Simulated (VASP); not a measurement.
A run of VASP 6.6.1:

Contents of INCAR:

```
SYSTEM = Rh
PREC     = Accurate       ! precision mode
ENCUT    = 520            ! plane-wave cutoff, eV
EDIFF    = 1E-6           ! SCF threshold, eV
ISMEAR   = -1             ! smearing method
SIGMA    = 0.08           ! smearing width, eV
LREAL    = .FALSE.        ! projectors in reciprocal space
LASPH    = .TRUE.         ! aspherical terms in the spheres
NELM     = 80             ! most SCF steps
ALGO     = Normal         ! electronic algorithm
ISIF     = 2              ! what is computed and relaxed
LWAVE    = .FALSE.        ! write WAVECAR
LCHARG   = .FALSE.        ! write CHGCAR
LDIPOL   = .TRUE.       
IDIPOL   = 3            
DIPOL    = 0.5 0.5 0.500
NBANDS   = 46             ! bands
```

Contents of KPOINTS:

```
Automatic mesh
0
G
  14 10 1
  0 0 0
```

Contents of POSCAR:

```
Rh
1.0
    2.6548623924      0.0000000000      0.0000000000
    0.0000000000      3.7545424016      0.0000000000
    0.0000000000      0.0000000000     21.3097000000
Rh
5
Direct
    0.0000000000      0.0000000000      0.3754153088
    0.5000000000      0.5000000000      0.4377076545
    0.0000000000      0.0000000000      0.4999999998
    0.5000000000      0.5000000000      0.5622923455
    0.0000000000      0.0000000000      0.6245846912
```

Potentials or basis: VASP PAW LDA potentials, release 64 (Rh_pv).

Run with:

```sh
$ cat potpaw_LDA.64/Rh_pv/POTCAR > POTCAR
$ mpirun -np 1 vasp_std > vasp.out
```

Hardware: 1 thread of Intel(R) Xeon(R) Platinum 8259CL CPU @ 2.50GHz (Skylake/Cascade Lake), with other jobs on the host.

**Question.** Estimate the wall time of this run.

**Answer.** Run time: 9.1 min on 1 thread of Intel(R) Xeon(R) Platinum 8259CL CPU @ 2.50GHz (Skylake/Cascade Lake) (shared host), peak memory 0.44 GiB. Counts: scf iterations 24, k points 48.
